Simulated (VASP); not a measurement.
# MgSi10N16 (a cell with a defect) in VASP: notebook

MgSi10N16 (a cell with a defect) is run at these levels: PBE, r2SCANh; tasks: single point.

Program: VASP 6.6.1. These are calculated values, not measurements. Logs are shortened: lines on timing, memory, paths and dates and some standing lists are left out, and cuts for length are marked.

## Step 1: The cell of the first run

The cell holds a defect, 27 atoms: a = 7.663 Å, b = 7.663 Å, c = 5.852 Å, α = 90.00°, β = 90.00°, γ = 120.00°.

## Step 2: Single point, PBE

INCAR reads:

```
ALGO = Normal
EDIFF = 1E-6
ENCUT = 520
GGA = PE
GGA_COMPAT = F
ISIF = 2
ISMEAR = -1
LASPH = T
LCHARG = F
LREAL = F
LWAVE = F
NBANDS = 80
NELECT = 126.0
NELM = 120
PREC = Accurate
SIGMA = 0.01
```

KPOINTS reads:

```
k-points
0
Gamma
  1 1 1
```

POSCAR reads:

```
MgSi10N16
1.0
    7.6633883300      0.0000000000      0.0000000000
   -3.8316941700      6.6366889800      0.0000000000
    0.0000000000      0.0000000000      5.8522780000
Si Mg N
10 1 16
Direct
    0.1980515028      0.8245813562      0.3802445817
    0.8182280387      0.5811033200      0.1213713703
    0.1816243653      0.4189055730      0.3794455766
    0.5688596628      0.7265544633      0.3750467767
    0.7773216989      0.1558587427      0.1228381495
    0.2088930299      0.8382374128      0.8671799255
    0.8019909914      0.5682187325      0.6248633438
    0.1902248779      0.4157957392      0.8819903976
    0.5706936651      0.7243360378      0.8791173283
    0.7621601367      0.1604658593      0.6253293162
    0.4403681894      0.2109720682      0.2603106004
    0.3166366250      0.6814856043      0.3778039936
    0.7029100897      0.3280180835      0.1176059989
    0.9455637211      0.6451937122      0.3774087629
    0.2456993296      0.9456144501      0.1276707976
    0.7005063193      0.7281108117      0.1280675662
    0.4078289300      0.4304901147      0.3597785341
    0.0455101722      0.3015880368      0.1297862132
    0.6924767184      0.0162121504      0.3743983112
    0.3195856320      0.6812555197      0.8762985969
    0.6644843609      0.3157500685      0.6096742157
    0.9509036034      0.6519952966      0.8691523198
    0.2525117626      0.9562949264      0.6183510079
    0.6825343403      0.7124338679      0.6258591953
    0.4160660996      0.4200627765      0.9070163789
    0.0412975085      0.3139981407      0.6305881231
    0.6980166691      0.0161124019      0.8735653023
```

Potentials or basis: VASP PAW PBE potentials, release 64 (Si, Mg, N).

The run is started by

```bash
> cat potpaw_PBE.64/Si/POTCAR potpaw_PBE.64/Mg/POTCAR potpaw_PBE.64/N/POTCAR > POTCAR
> mpirun -np 1 vasp_gam > vasp.out
```

OUTCAR:

```text
EDIFF = 1E-6
   ENCUT = 520
   GGA = PE
   ISIF = 2
   ISMEAR = -1
   LASPH = T
   LREAL = F
   NELECT = 126.0
   NELM = 120
   PREC = Accurate

 ion  position               nearest neighbor table
   1  0.198  0.825  0.380-  23 1.65  15 1.69  14 1.72  12 1.74  11 2.69   6 2.85   2 2.97   6 3.00
                             7 3.03   3 3.05
   2  0.818  0.581  0.121-  13 1.68  22 1.72  14 1.72  16 1.76   7 2.91   7 2.95   1 2.97  11 2.98
                             9 2.98   6 3.03   4 3.04   5 3.11
   3  0.182  0.419  0.379-  17 1.69  12 1.74  18 1.76  26 1.76   4 2.71   8 2.91   8 2.94   1 3.05
                             5 3.11  11 3.18
   4  0.569  0.727  0.375-  24 1.74  16 1.76  12 1.79  19 1.93  17 1.97   3 2.71   9 2.90   9 2.95
                             7 2.99   2 3.04
   5  0.777  0.156  0.123-  13 1.68  27 1.73  19 1.74  18 1.78  10 2.91  11 2.93  10 2.94   8 3.11
                             3 3.11   2 3.11
   6  0.209  0.838  0.867-  23 1.66  15 1.69  22 1.77  20 1.79   1 2.85   1 3.00   2 3.03   7 3.09
                            11 3.40
   7  0.802  0.568  0.625-  21 1.68  14 1.73  22 1.74  24 1.75   2 2.91   2 2.95  10 2.98   9 2.98
                             4 2.99   1 3.03   6 3.09
   8  0.190  0.416  0.882-  25 1.72  20 1.76  18 1.77  26 1.78   9 2.68   3 2.91   3 2.94   5 3.11

   9  0.571  0.724  0.879-  24 1.74  16 1.76  20 1.78  27 1.94  25 2.03   8 2.68   4 2.90   4 2.95
                             2 2.98   7 2.98
  10  0.762  0.160  0.625-  21 1.70  27 1.74  19 1.75  26 1.86   5 2.91   5 2.94   7 2.98
  11  0.440  0.211  0.260-  17 1.91  13 1.94  15 1.98  21 2.53  25 2.68   1 2.69   5 2.93   2 2.98
                             3 3.18   6 3.40
  12  0.317  0.681  0.378-   1 1.74   3 1.74   4 1.79
  13  0.703  0.328  0.118-   5 1.68   2 1.68  11 1.94
  14  0.946  0.645  0.377-   2 1.72   1 1.72   7 1.73
  15  0.246  0.946  0.128-   1 1.69   6 1.69  11 1.98
  16  0.701  0.728  0.128-   9 1.76   4 1.76   2 1.76
  17  0.408  0.430  0.360-   3 1.69  11 1.91   4 1.97
  18  0.046  0.302  0.130-   3 1.76   8 1.77   5 1.78
  19  0.692  0.016  0.374-   5 1.74  10 1.75   4 1.93
  20  0.320  0.681  0.876-   8 1.76   9 1.78   6 1.79
  21  0.664  0.316  0.610-   7 1.68  10 1.70  11 2.53
  22  0.951  0.652  0.869-   2 1.72   7 1.74   6 1.77
  23  0.253  0.956  0.618-   1 1.65   6 1.66
  24  0.683  0.712  0.626-   9 1.74   4 1.74   7 1.75
  25  0.416  0.420  0.907-   8 1.72   9 2.03  11 2.68
  26  0.041  0.314  0.631-   3 1.76   8 1.78  10 1.86
  27  0.698  0.016  0.874-   5 1.73  10 1.74   9 1.94

  LATTYP: Found a hexagonal cell.
 ALAT       =     7.6633883300
 C/A-ratio  =     0.7636671597

  Lattice vectors:

 A1 = (   7.6633883300,   0.0000000000,   0.0000000000)
 A2 = (  -3.8316941700,   6.6366889800,   0.0000000000)
 A3 = (   0.0000000000,   0.0000000000,   5.8522780000)

Analysis of symmetry for initial positions (statically):
=====================================================================
 Subroutine PRICEL returns:
 Original cell was already a primitive cell.

 Routine SETGRP: Setting up the symmetry group for a
 hexagonal supercell.

 Subroutine GETGRP returns: Found  1 space group operations
 (whereof  1 operations were pure point group operations)
 out of a pool of 24 trial point group operations.

The static configuration has the point symmetry C_1 .

Analysis of symmetry for dynamics (positions and initial velocities):
=====================================================================
 Subroutine PRICEL returns:
 Original cell was already a primitive cell.

 Routine SETGRP: Setting up the symmetry group for a
 hexagonal supercell.

 Subroutine GETGRP returns: Found  1 space group operations
 (whereof  1 operations were pure point group operations)
 out of a pool of 24 trial point group operations.

The dynamic configuration has the point symmetry C_1 .

 Subroutine INISYM returns: Found  1 space group operations
 (whereof  1 operations are pure point group operations),
 and found     1 'primitive' translations

----------------------------------------------------------------------------------------

                                     Primitive cell

  volume of cell :     297.6441

  direct lattice vectors                    reciprocal lattice vectors
     7.663388330  0.000000000  0.000000000     0.130490582  0.075338772  0.000000000
    -3.831694170  6.636688980  0.000000000     0.000000000  0.150677545  0.000000000
     0.000000000  0.000000000  5.852278000     0.000000000  0.000000000  0.170873632

  length of vectors
     7.663388330  7.663388339  5.852278000     0.150677545  0.150677545  0.170873632

  position of ions in fractional coordinates (direct lattice)
     0.198051503  0.824581356  0.380244582
     0.818228039  0.581103320  0.121371370
     0.181624365  0.418905573  0.379445577
     0.568859663  0.726554463  0.375046777
     0.777321699  0.155858743  0.122838149
     0.208893030  0.838237413  0.867179925
[... 19 lines left out ...]
     0.041297509  0.313998141  0.630588123
     0.698016669  0.016112402  0.873565302

  ion indices of the primitive-cell ions
   primitive index   ion index
                 1           1
                 2           2
                 3           3
                 4           4
                 5           5
                 6           6
[... 19 lines left out ...]
                26          26
                27          27

----------------------------------------------------------------------------------------

 KPOINTS: k-points

Automatic generation of k-mesh.
 Grid dimensions read from file:
 generate k-points for:    1    1    1

 Generating k-lattice:

  Cartesian coordinates                     Fractional coordinates (reciprocal lattice)
     0.130490582  0.075338772  0.000000000     1.000000000  0.000000000  0.000000000
     0.000000000  0.150677545  0.000000000     0.000000000  1.000000000  0.000000000
     0.000000000  0.000000000  0.170873632     0.000000000  0.000000000  1.000000000

  Length of vectors
     0.150677545  0.150677545  0.170873632

  Shift w.r.t. Gamma in fractional coordinates (k-lattice)
     0.000000000  0.000000000  0.000000000

 Subroutine IBZKPT returns following result:
 ===========================================

 Found      1 irreducible k-points:

 Following reciprocal coordinates:
            Coordinates               Weight
  0.000000  0.000000  0.000000      1.000000
   k-points           NKPTS =      1   k-points in BZ     NKDIM =      1   number of bands    NBANDS=     80
   number of dos      NEDOS =    301   number of ions     NIONS =     27
   total plane-waves  NPLWV = 172800
   dimension x,y,z NGX =    60 NGY =   60 NGZ =   48
   dimension x,y,z NGXF=   120 NGYF=  120 NGZF=   96
   ions per type =              10   1  16
   NGX,Y,Z   is equivalent  to a cutoff of  13.02, 13.02, 13.64 a.u.
   NGXF,Y,Z  is equivalent  to a cutoff of  26.03, 26.03, 27.27 a.u.
 SYSTEM =  unknown system
   PREC   = accura    normal or accurate (medium, high low for compatibility)
   ISTART =      0    job   : 0-new  1-cont  2-samecut
   ICHARG =      2    charge: 1-file 2-atom 10-const
   ISPIN  =      1    spin polarized calculation?
   LNONCOLLINEAR =      F non collinear calculations
   LSORBIT =      F    spin-orbit coupling
   LASPH  =      T    aspherical Exc in radial PAW
   ENCUT  =  520.0 eV  38.22 Ry    6.18 a.u.  14.25 14.25 10.88*2*pi/ulx,y,z
   NELM   =    120;   NELMIN=  2; NELMDL= -5     # of ELM steps
   EDIFF  = 0.1E-05   stopping-criterion for ELM
   LREAL  =      F    real-space projection
   EDIFFG = 0.1E-04   stopping-criterion for IOM
   NSW    =      0    number of steps for IOM
   IBRION =     -1    ionic relax: 0-MD 1-quasi-New 2-CG
   NFREE  =      0    steps in history (QN), initial steepest desc. (CG)
   ISIF   =      2    stress and relaxation
   ISYM   =      2    0-nonsym 1-usesym 2-fastsym
   POTIM  = 0.5000    time-step for ionic-motion
   TEBEG  =    0.0;   TEEND  =   0.0 temperature during run
   PSTRESS=    0.0 pullay stress
   NELECT =     126.0000    total number of electrons
   NUPDOWN=      -1.0000    fix difference up-down
   EMIN   =  10.00;   EMAX   =-10.00  energy-range for DOS
   EFERMI =   0.00;   METHOD = LEGACY
   ISMEAR =    -1;   SIGMA  =   0.01  broadening in eV -4-tet -1-fermi 0-gaus
   EFERMI_NEDOS =   21; number of points for ismear=-14 and -15
   IALGO  =     38    algorithm
   IMIX   =      4    mixing-type and parameters
     AMIX     =   0.40;   BMIX     =  1.00
     AMIX_MAG =   1.60;   BMIX_MAG =  1.00
  volume/ion in A,a.u.               =      11.02        74.39
  Fermi-wavevector in a.u.,A,eV,Ry     =   1.229228  2.322905 20.558438  1.511003
  Thomas-Fermi vector in A             =   2.364124
   LORBIT       =      0    0 simple, 1 ext, 2 COOP (PROOUT), +10 PAW based schemes
   GGA     = PE    functional components
   LHFCALC =     F    Hartree Fock is set to
   AEXX    =    0.0000 exact exchange contribution
   IVDW    =     0    specifies the selected vdW correction
   LEPSILON=     F    determine dielectric tensor
   LRPA    =     F    only Hartree local field effects (RPA)
 non-spin polarized calculation
  energy-cutoff  :      520.00
  volume of cell :      297.64
 maximum number of plane-waves:      3980
 NGX is ok and might be reduce to    60
   NGX = 29   NGY = 29   NGZ = 21

 number of electron     126.0000001 magnetization

 Free energy of the ion-electron system (eV)
  ---------------------------------------------------
  ext. energy  EPLUGINS =         0.00000000
  ---------------------------------------------------
  free energy    TOTEN  =      -177.12296926 eV

  energy without entropy =     -177.12296926  energy(sigma->0) =     -177.12296926

 E-fermi :   6.1108     XC(G=0): -10.6186

 val. band max:        5.8736057640   @ k =   0.0000   0.0000   0.0000
 cond. band min:       6.3484941831   @ k =   0.0000   0.0000   0.0000
 fundamental gap:      0.4748884191
 Fermi energy:         6.1107856491

 k-point     1 :       0.0000    0.0000    0.0000
  band No.  band energies     occupation
      1     -12.4448      2.00000
      2     -11.1887      2.00000
      3     -10.6757      2.00000
      4     -10.5909      2.00000
      5     -10.3446      2.00000
      6      -9.8969      2.00000
[... 67 lines left out ...]
     74      11.6916      0.00000
     75      11.9968      0.00000
 [bands above 75 left out]

------------------------ aborting loop because EDIFF is reached ----------------------------------------

  FORCE on cell =-STRESS in cart. coord.  units (eV):
  Direction    XX          YY          ZZ          XY          YZ          ZX
  --------------------------------------------------------------------------------------
  -------------------------------------------------------------------------------------
  Total       49.4563658     42.8954506     51.5946886     -2.4004271      0.8548791     -2.5395393
  in kB      266.2168469    230.9003385    277.7271461    -12.9211705      4.6016973    -13.6699927
  external PRESSURE =     258.2814438 kB  Pullay stress =       0.0000000 kB

 VOLUME and BASIS-vectors are now :
 -----------------------------------------------------------------------------
  energy-cutoff  :      520.00
  volume of cell :      297.64
      direct lattice vectors                 reciprocal lattice vectors
     7.663388330  0.000000000  0.000000000     0.130490582  0.075338772  0.000000000
    -3.831694170  6.636688980  0.000000000     0.000000000  0.150677545  0.000000000
     0.000000000  0.000000000  5.852278000     0.000000000  0.000000000  0.170873632

 POSITION                                       TOTAL-FORCE (eV/Angst)
 -----------------------------------------------------------------------------------
     -1.64180      5.47249      2.22530        -0.018535     -0.061171     -0.044211
      4.04379      3.85660      0.71030        -0.027709     -0.012779     -0.029707
     -0.21326      2.78015      2.22062        -0.029214     -0.018956     -0.026065
      1.57546      4.82192      2.19488        -0.011502      0.025117     -0.021602
      5.35972      1.03439      0.71888        -0.012252      0.013473     -0.034268
     -1.61104      5.56312      5.07498        -0.008030      0.011465     -0.002056
[... 19 lines left out ...]
     -0.88667      2.08391      3.69038         0.015526     -0.004373     -0.014184
      5.28743      0.10693      5.11235         0.002156      0.024970     -0.014730
 -----------------------------------------------------------------------------------
    total drift:                                0.001607     -0.000155      0.000412

  FREE ENERGIE OF THE ION-ELECTRON SYSTEM (eV)
  ---------------------------------------------------
  free  energy   TOTEN  =      -177.1229692586 eV

  energy  without entropy=     -177.1229692585  energy(sigma->0) =     -177.12296926
```

Wall time 52 s (1 thread of Intel Xeon 6975P-C (Granite Rapids), shared host); peak memory 0.38 GiB.

What came out:

```
Free energy   : -177.1230 eV
Largest force : 0.522 eV/Å
```

Forces on the atoms (eV/Å):
```
Si  -0.019 -0.061 -0.044
Si  -0.028 -0.013 -0.030
Si  -0.029 -0.019 -0.026
Si  -0.012  0.025 -0.022
Si  -0.012  0.013 -0.034
Si  -0.008  0.011 -0.002
Si  -0.016  0.037 -0.024
Si  -0.015 -0.013 -0.009
Si  -0.001  0.020 -0.014
Si   0.006 -0.016 -0.014
Mg   0.184 -0.097  0.479
N   -0.028 -0.005 -0.016
N   -0.013 -0.010 -0.011
N   -0.008  0.011 -0.025
N    0.032  0.006 -0.005
N   -0.016 -0.002 -0.012
N   -0.013  0.016 -0.002
N   -0.027  0.016 -0.008
N   -0.029  0.014 -0.016
N   -0.012  0.010 -0.022
N    0.026  0.001 -0.031
N    0.002  0.029 -0.011
N   -0.009  0.014 -0.038
N   -0.008 -0.011 -0.009
N    0.035  0.002 -0.023
N    0.016 -0.004 -0.014
N    0.002  0.025 -0.015
```

Caveat: the k points lie up to 1.07 Å⁻¹ apart; the cell carries a net charge on a neutralising background, which shifts energy and pressure; the cell is charged against a uniform background, so pressure and absolute levels hang on convention.

## Step 3: Single point, PBE

INCAR reads:

```
SYSTEM = MgSi10N16
PREC = Accurate
ENCUT = 520
EDIFF = 1E-6
ISMEAR = -1
SIGMA = 0.01
LREAL = .False.
LASPH = .True.
NELM = 120
ALGO = Normal
ISIF = 2
LWAVE = .False.
LCHARG = .False.
GGA = PE
NBANDS = 80
NELECT = 126.0
GGA_COMPAT = .False.
```

KPOINTS reads:

```
regular mesh
0
Gamma
  1 1 1
  0 0 0
```

POSCAR reads:

```
MgSi10N16
1.0
    7.6633883300      0.0000000000      0.0000000000
   -3.8316941700      6.6366889800      0.0000000000
    0.0000000000      0.0000000000      5.8522780000
Si Mg N
10 1 16
Direct
    0.1995313898      0.8255942107      0.3723748257
    0.8032339582      0.5689615728      0.1272186660
    0.1822634804      0.4190746332      0.3715570245
    0.5692116410      0.7265814346      0.3759848729
    0.7629632546      0.1601904207      0.1260584340
    0.2093611206      0.8365984931      0.8861087939
    0.8193769647      0.5816909624      0.6304818397
    0.1908845640      0.4140618927      0.8699899424
    0.5714796030      0.7243310655      0.8726282313
    0.7777548123      0.1555200196      0.6280598769
    0.4348215837      0.2158336792      0.5125860391
    0.3171154034      0.6817526049      0.3754937821
    0.6665858432      0.3165146064      0.1392196338
    0.9465613025      0.6459424290      0.3747928584
    0.2528305276      0.9555124580      0.1335167263
    0.6838221659      0.7132181445      0.1252801046
    0.4089890984      0.4311326037      0.3856650351
    0.0419085090      0.3130033675      0.1210509822
    0.6934885583      0.0159026587      0.3768136100
    0.3201969286      0.6794061035      0.8768315517
    0.7042942987      0.3283711210      0.6321791275
    0.9515330759      0.6518217161      0.8827569367
    0.2457795747      0.9444027012      0.6261259291
    0.7000412507      0.7270929849      0.6235467625
    0.4152277856      0.4163395344      0.8422504878
    0.0462285943      0.3010894448      0.6214901274
    0.6980485518      0.0159572040      0.8775464870
```

Potentials or basis: VASP PAW PBE potentials, release 64 (Si, Mg, N).

The run is started by

```bash
> cat potpaw_PBE.64/Si/POTCAR potpaw_PBE.64/Mg/POTCAR potpaw_PBE.64/N/POTCAR > POTCAR
> mpirun -np 1 vasp_gam > vasp.out
```

Run time: 42 s. Hardware: 1 thread of Intel Xeon 6975P-C (Granite Rapids), shared host; peak memory 0.38 GiB.

The run converged. Its results:

* Free energy: -177.0829 eV
* Largest force: 0.062 eV/Å

Forces in eV/Å, atoms in the order of the input:
```
Si  -0.001 -0.019  0.011
Si  -0.007  0.024  0.012
Si  -0.011 -0.010  0.008
Si   0.002  0.015  0.003
Si  -0.015 -0.023  0.010
Si  -0.002 -0.007 -0.001
Si  -0.003 -0.012  0.009
Si  -0.020 -0.010 -0.003
Si   0.014  0.061 -0.005
Si  -0.002 -0.008 -0.005
Mg   0.010 -0.016 -0.011
N   -0.011 -0.013  0.000
N    0.009 -0.004  0.002
N    0.002  0.030 -0.006
N    0.001  0.000  0.013
N   -0.008 -0.033 -0.020
N   -0.010  0.014  0.008
N    0.003  0.004  0.000
N    0.007  0.009  0.001
N   -0.019  0.009  0.005
N    0.026  0.020 -0.005
N   -0.002  0.018 -0.013
N    0.018 -0.012 -0.009
N   -0.003 -0.017  0.015
N    0.025 -0.027 -0.001
N   -0.011  0.008 -0.008
N    0.007  0.001 -0.009
```

Levels at points of the mesh, in eV from the Fermi level:
```tsv
k point	band 61	band 62	band 63	band 64	band 65	band 66
(0.00, 0.00, 0.00)	-0.66	-0.25	-0.23	0.23	3.38	3.82
```

Caveat: the k points lie up to 1.07 Å⁻¹ apart; the cell carries a net charge on a neutralising background, which shifts energy and pressure; the cell is charged against a uniform background, so pressure and absolute levels hang on convention.

(Part 1 of 2 ends here.)
